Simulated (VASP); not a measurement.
# LaCo2Cu2 (I4/mmm) in VASP: single point with r2SCAN

Aim: the single point of LaCo2Cu2 with r2SCAN.

Program: VASP 6.6.1. These are calculated values, not measurements. Logs are shortened: lines on timing, memory, paths and dates and some standing lists are left out, and cuts for length are marked.

### Step 1. The cell of the first run

Symmetry: I4/mmm, No. 139, tetragonal system. Conventional cell: a = 3.814 Å, b = 3.814 Å, c = 10.774 Å, α = 90.00°, β = 90.00°, γ = 90.00°. Within 4.1 Å of La (site symmetry 4/mmm) lie 10 Cu at 3.01 to 4.04 Å and 8 Co at 3.30 Å and 4 La at 3.81 Å. Within 3.1 Å of Co (site symmetry -4m2) lie 4 Cu at 2.33 Å and 4 Co at 2.70 Å. Within 3.1 Å of Cu (site symmetry 4mm) lie 4 Co at 2.33 Å and 1 Cu at 2.69 Å and 4 La at 3.01 Å.

### Step 2. Single point, r2SCAN

Input file POSCAR:

```
LaCo2Cu2
1.0
    0.0000000000      3.8136430000      0.0000000000
    3.8136430000      0.0000000000      0.0000000000
    1.9068220000      1.9068220000     -5.3870110000
La Co Cu
1 2 2
Direct
    0.0000000000      0.0000000000      0.0000000000
    0.7500000000      0.2500000000      0.5000000000
    0.2500000000      0.7500000000      0.5000000000
    0.3750000000      0.3750000000      0.2500000000
    0.6250000000      0.6250000000      0.7500000000
```

Input file INCAR.step1:

```
SYSTEM = LaCo2Cu2
ALGO = Normal ; EDIFF = 1E-4
ENCUT = 520 ; GGA = PE
ISMEAR = -1 ; LASPH = .TRUE.
LCHARG = .FALSE. ; LREAL = .FALSE.
LWAVE = .TRUE. ; NBANDS = 34
NELM = 100 ; PREC = Accurate
SIGMA = 0.1
```

Input file INCAR.step2:

```
SYSTEM = LaCo2Cu2
ALGO = Normal ; EDIFF = 1E-6
ENCUT = 520 ; ISIF = 2
ISMEAR = -1 ; ISTART = 1
LASPH = .TRUE. ; LCHARG = .FALSE.
LMIXTAU = .TRUE. ; LREAL = .FALSE.
LWAVE = .FALSE. ; METAGGA = R2SCAN
NBANDS = 34 ; NELM = 100
PREC = Accurate ; SIGMA = 0.1
```

Input file KPOINTS:

```
k-points
0
G
  9 9 9
  0 0 0
```

Potentials or basis: VASP PAW PBE potentials, release 64 (La, Co, Cu).

The run is started by

```console
$ cat potpaw_PBE.64/La/POTCAR potpaw_PBE.64/Co/POTCAR potpaw_PBE.64/Cu/POTCAR > POTCAR
$ cp INCAR.step1 INCAR
$ mpirun -np 1 vasp_std > vasp.out
$ cp INCAR.step2 INCAR
$ mpirun -np 1 vasp_std > vasp.out
```

OUTCAR:

```text
SYSTEM = LaCo2Cu2
   EDIFF = 1E-6
   ENCUT = 520
   ISIF = 2
   ISMEAR = -1
   ISTART = 1
   LASPH = .TRUE.
   LREAL = .FALSE.
   METAGGA = R2SCAN
   NELM = 100
   PREC = Accurate

 ion  position               nearest neighbor table
   1  0.000  0.000  0.000-   5 3.01   4 3.01   5 3.01   4 3.01   4 3.01   5 3.01   5 3.01   4 3.01
                             2 3.30   3 3.30   3 3.30   2 3.30   3 3.30   2 3.30   3 3.30   2 3.30
   2  0.750  0.250  0.500-   4 2.33   5 2.33   5 2.33   4 2.33   3 2.70   3 2.70   3 2.70   3 2.70
                             1 3.30   1 3.30   1 3.30   1 3.30
   3  0.250  0.750  0.500-   4 2.33   5 2.33   5 2.33   4 2.33   2 2.70   2 2.70   2 2.70   2 2.70
                             1 3.30   1 3.30   1 3.30   1 3.30
   4  0.375  0.375  0.250-   3 2.33   2 2.33   2 2.33   3 2.33   5 2.69   1 3.01   1 3.01   1 3.01
                             1 3.01
   5  0.625  0.625  0.750-   3 2.33   2 2.33   2 2.33   3 2.33   4 2.69   1 3.01   1 3.01   1 3.01
                             1 3.01

  LATTYP: Found a body centered tetragonal cell.
 ALAT       =     3.8136430000
 C/A-ratio  =     2.8251260016

  Lattice vectors:

 A1 = (  -1.9068220000,   1.9068210000,   5.3870110000)
 A2 = (   1.9068210000,  -1.9068220000,   5.3870110000)
 A3 = (   1.9068220000,   1.9068220000,  -5.3870110000)

Analysis of symmetry for initial positions (statically):
=====================================================================
 Subroutine PRICEL returns:
 Original cell was already a primitive cell.

 Routine SETGRP: Setting up the symmetry group for a
 body centered tetragonal supercell.

 Subroutine GETGRP returns: Found 16 space group operations
 (whereof 16 operations were pure point group operations)
 out of a pool of 16 trial point group operations.

The static configuration has the point symmetry D_4h.

Analysis of symmetry for dynamics (positions and initial velocities):
=====================================================================
 Subroutine PRICEL returns:
 Original cell was already a primitive cell.

 Routine SETGRP: Setting up the symmetry group for a
 body centered tetragonal supercell.

 Subroutine GETGRP returns: Found 16 space group operations
 (whereof 16 operations were pure point group operations)
 out of a pool of 16 trial point group operations.

The dynamic configuration has the point symmetry D_4h.

 Subroutine INISYM returns: Found 16 space group operations
 (whereof 16 operations are pure point group operations),
 and found     1 'primitive' translations

----------------------------------------------------------------------------------------

                                     Primitive cell

  volume of cell :      78.3480

  direct lattice vectors                    reciprocal lattice vectors
     0.000000000  3.813643000  0.000000000     0.000000000  0.262216469  0.092815873
     3.813643000  0.000000000  0.000000000     0.262216469  0.000000000  0.092815873
     1.906822000  1.906822000 -5.387011000     0.000000000  0.000000000 -0.185631698

  length of vectors
     3.813643000  3.813643000  6.024269897     0.278158701  0.278158701  0.185631698

  position of ions in fractional coordinates (direct lattice)
     0.000000000  0.000000000  0.000000000
     0.750000000  0.250000000  0.500000000
     0.250000000  0.750000000  0.500000000
     0.375000000  0.375000000  0.250000000
     0.625000000  0.625000000  0.750000000

  ion indices of the primitive-cell ions
   primitive index   ion index
                 1           1
                 2           2
                 3           3
                 4           4
                 5           5

----------------------------------------------------------------------------------------

 KPOINTS: k-points

Automatic generation of k-mesh.
 Grid dimensions read from file:
 generate k-points for:    9    9    9

 Generating k-lattice:

  Cartesian coordinates                     Fractional coordinates (reciprocal lattice)
     0.000000000  0.029135163  0.010312875     0.111111111  0.000000000  0.000000000
     0.029135163  0.000000000  0.010312875     0.000000000  0.111111111  0.000000000
     0.000000000  0.000000000 -0.020625744     0.000000000  0.000000000  0.111111111

  Length of vectors
     0.030906522  0.030906522  0.020625744

  Shift w.r.t. Gamma in fractional coordinates (k-lattice)
     0.000000000  0.000000000  0.000000000

 Subroutine IBZKPT returns following result:
 ===========================================

 Found     75 irreducible k-points:

 Following reciprocal coordinates:
            Coordinates               Weight
  0.000000  0.000000  0.000000      1.000000
  0.111111  0.000000  0.000000      8.000000
  0.222222  0.000000 -0.000000      8.000000
  0.333333  0.000000  0.000000      8.000000
  0.444444  0.000000 -0.000000      8.000000
  0.111111  0.111111  0.000000      8.000000
[... 16 lines left out ...]
 -0.333333  0.333333  0.000000      4.000000
  0.444444  0.444444 -0.000000      8.000000
 [... further k-points ...]
   k-points           NKPTS =     75   k-points in BZ     NKDIM =     75   number of bands    NBANDS=     34
   number of dos      NEDOS =    301   number of ions     NIONS =      5
   total plane-waves  NPLWV =  37632
   dimension x,y,z NGX =    28 NGY =   28 NGZ =   48
   dimension x,y,z NGXF=    56 NGYF=   56 NGZF=   96
   ions per type =               1   2   2
   NGX,Y,Z   is equivalent  to a cutoff of  12.21, 12.21, 13.25 a.u.
   NGXF,Y,Z  is equivalent  to a cutoff of  24.41, 24.41, 26.49 a.u.
 SYSTEM =  LaCo2Cu2
   PREC   = accura    normal or accurate (medium, high low for compatibility)
   ISTART =      1    job   : 0-new  1-cont  2-samecut
   ICHARG =      0    charge: 1-file 2-atom 10-const
   ISPIN  =      1    spin polarized calculation?
   LNONCOLLINEAR =      F non collinear calculations
   LSORBIT =      F    spin-orbit coupling
   LASPH  =      T    aspherical Exc in radial PAW
   ENCUT  =  520.0 eV  38.22 Ry    6.18 a.u.   7.09  7.09 11.20*2*pi/ulx,y,z
   NELM   =    100;   NELMIN=  2; NELMDL=  0     # of ELM steps
   EDIFF  = 0.1E-05   stopping-criterion for ELM
   LREAL  =      F    real-space projection
   EDIFFG = 0.1E-04   stopping-criterion for IOM
   NSW    =      0    number of steps for IOM
   IBRION =     -1    ionic relax: 0-MD 1-quasi-New 2-CG
   NFREE  =      0    steps in history (QN), initial steepest desc. (CG)
   ISIF   =      2    stress and relaxation
   ISYM   =      2    0-nonsym 1-usesym 2-fastsym
   POTIM  = 0.5000    time-step for ionic-motion
   TEBEG  =    0.0;   TEEND  =   0.0 temperature during run
   PSTRESS=    0.0 pullay stress
   NELECT =      51.0000    total number of electrons
   NUPDOWN=      -1.0000    fix difference up-down
   EMIN   =  10.00;   EMAX   =-10.00  energy-range for DOS
   EFERMI =   0.00;   METHOD = LEGACY
   ISMEAR =    -1;   SIGMA  =   0.10  broadening in eV -4-tet -1-fermi 0-gaus
   EFERMI_NEDOS =   21; number of points for ismear=-14 and -15
   IALGO  =     38    algorithm
   IMIX   =      4    mixing-type and parameters
     AMIX     =   0.40;   BMIX     =  1.00
     AMIX_MAG =   1.60;   BMIX_MAG =  1.00
  volume/ion in A,a.u.               =      15.67       105.74
  Fermi-wavevector in a.u.,A,eV,Ry     =   1.418803  2.681150 27.388573  2.013003
  Thomas-Fermi vector in A             =   2.539891
   LORBIT       =      0    0 simple, 1 ext, 2 COOP (PROOUT), +10 PAW based schemes
   METAGGA = R2SCAN    functional components
   LHFCALC =     F    Hartree Fock is set to
   AEXX    =    0.0000 exact exchange contribution
   IVDW    =     0    specifies the selected vdW correction
   LEPSILON=     F    determine dielectric tensor
   LRPA    =     F    only Hartree local field effects (RPA)
 non-spin polarized calculation
  energy-cutoff  :      520.00
  volume of cell :       78.35
 maximum number of plane-waves:      2132
   NGX = 15   NGY = 15   NGZ = 23

 number of electron      50.9999982 magnetization

 Free energy of the ion-electron system (eV)
  ---------------------------------------------------
  ext. energy  EPLUGINS =         0.00000000
  ---------------------------------------------------
  free energy    TOTEN  =       -76.14505059 eV

  energy without entropy =      -75.87279754  energy(sigma->0) =      -76.00892406

 E-fermi :   8.6058     XC(G=0): -12.6579

 val. band max:        8.6037425722   @ k =  -0.3333   0.1111  -0.0000
 cond. band min:       8.6067577209   @ k =   0.1111   0.0000   0.0000
 fundamental gap:      0.0030151487
 Fermi energy:         8.6058061246

 k-point     1 :       0.0000    0.0000    0.0000
  band No.  band energies     occupation
      1     -24.7038      2.00000
      2      -8.0942      2.00000
      3      -7.8000      2.00000
      4      -7.7999      2.00000
      5       1.1592      2.00000
      6       4.6316      2.00000
[... 26 lines left out ...]
     33      11.5892      0.00000
     34      11.7619      0.00000

 k-point     2 :       0.1111    0.0000    0.0000
  band No.  band energies     occupation
      1     -24.6964      2.00000
      2      -8.0821      2.00000
      3      -7.9006      2.00000
      4      -7.7912      2.00000
      5       1.3551      2.00000
      6       4.6340      2.00000
[... 26 lines left out ...]
     33      11.6602      0.00000
     34      11.7815      0.00000

 k-point     3 :       0.2222    0.0000   -0.0000
  band No.  band energies     occupation
      1     -24.6777      2.00000
      2      -8.1440      2.00000
      3      -8.0505      2.00000
      4      -7.7688      2.00000
      5       1.8933      2.00000
      6       4.5900      2.00000
[... 26 lines left out ...]
     33      11.7443      0.00000
     34      11.8187      0.00000

 k-point     4 :       0.3333    0.0000    0.0000
  band No.  band energies     occupation
      1     -24.6563      2.00000
      2      -8.4025      2.00000
      3      -8.0138      2.00000
      4      -7.7430      2.00000
      5       2.6408      2.00000
      6       4.2961      2.00000
[... 26 lines left out ...]
     33      11.6508      0.00000
     34      11.8238      0.00000

 k-point     5 :       0.4444    0.0000   -0.0000
  band No.  band energies     occupation
      1     -24.6422      2.00000
      2      -8.5626      2.00000
      3      -7.9889      2.00000
      4      -7.7261      2.00000
      5       3.3328      2.00000
      6       4.0244      2.00000
[... 621 lines left out ...]
 k-point    22 :      -0.4444    0.3333    0.0000
  band No.  band energies     occupation
      1     -24.5983      2.00000
      2      -8.4482      2.00000
      3      -8.2657      2.00000
      4      -7.9187      2.00000
      5       3.6191      2.00000
      6       4.3526      2.00000
[... 26 lines left out ...]
     33      11.6272      0.00000
     34      11.6913      0.00000

 k-point    23 :      -0.3333    0.3333    0.0000
  band No.  band energies     occupation
      1     -24.6117      2.00000
      2      -8.3199      2.00000
      3      -8.2763      2.00000
      4      -7.9371      2.00000
      5       3.2439      2.00000
      6       4.5959      2.00000
[... 26 lines left out ...]
     33      11.7723      0.00000
     34      11.8009      0.00000

 k-point    24 :       0.4444    0.4444   -0.0000
  band No.  band energies     occupation
      1     -24.5853      2.00000
      2      -8.4146      2.00000
      3      -8.4103      2.00000
      4      -7.9010      2.00000
      5       3.8777      2.00000
      6       4.2488      2.00000
[... 26 lines left out ...]
     33      11.5686      0.00000
     34      11.6090      0.00000

 [... further k-points ...]
[... 5 lines left out ...]
  --------------------------------------------------------------------------------------
  -------------------------------------------------------------------------------------
  Total        2.0836678      2.0836678     -0.3082852     -0.0000000      0.0000000      0.0000000
  in kB       42.6099594     42.6099594     -6.3042767     -0.0000000      0.0000006      0.0000006
  external PRESSURE =      26.3052141 kB  Pullay stress =       0.0000000 kB

 VOLUME and BASIS-vectors are now :
 -----------------------------------------------------------------------------
  energy-cutoff  :      520.00
  volume of cell :       78.35
      direct lattice vectors                 reciprocal lattice vectors
     0.000000000  3.813643000  0.000000000     0.000000000  0.262216469  0.092815873
     3.813643000  0.000000000  0.000000000     0.262216469  0.000000000  0.092815873
     1.906822000  1.906822000 -5.387011000     0.000000000  0.000000000 -0.185631698

 POSITION                                       TOTAL-FORCE (eV/Angst)
 -----------------------------------------------------------------------------------
      0.00000      0.00000      0.00000         0.000000     -0.000000      0.000000
      1.90682      3.81364     -2.69351         0.000000     -0.000000      0.000000
      3.81364      1.90682     -2.69351        -0.000000      0.000000      0.000000
      1.90682      1.90682     -1.34675        -0.000000     -0.000000      0.781572
      3.81364      3.81364     -4.04026         0.000000      0.000000     -0.781572
 -----------------------------------------------------------------------------------
    total drift:                               -0.000000      0.000000      0.000000

  FREE ENERGIE OF THE ION-ELECTRON SYSTEM (eV)
  ---------------------------------------------------
  free  energy   TOTEN  =       -76.1450505852 eV

  energy  without entropy=      -75.8727975394  energy(sigma->0) =      -76.00892406
```

Run time: 14 min. Hardware: 1 thread of Intel Xeon Platinum 8259CL at 2.50GHz (Skylake/Cascade Lake), shared host; peak memory 0.36 GiB.

What came out:

```
Free energy            : -76.1451 eV
Pressure               : 2.6 GPa
Largest force          : 0.782 eV/Å
Band gap on the k mesh : zero (an odd number of electrons rules out a gap without spin polarisation)
```

Forces in eV/Å, atoms in the order of the input:
```
La   0.000  0.000  0.000
Co   0.000  0.000  0.000
Co   0.000  0.000  0.000
Cu   0.000  0.000  0.782
Cu   0.000  0.000 -0.782
```

Caveat: the PAW data sets were made with another functional, which shifts forces and pressure a little; spin-orbit coupling is left out, which moves the levels of the heavy elements; the run has no spin polarisation.
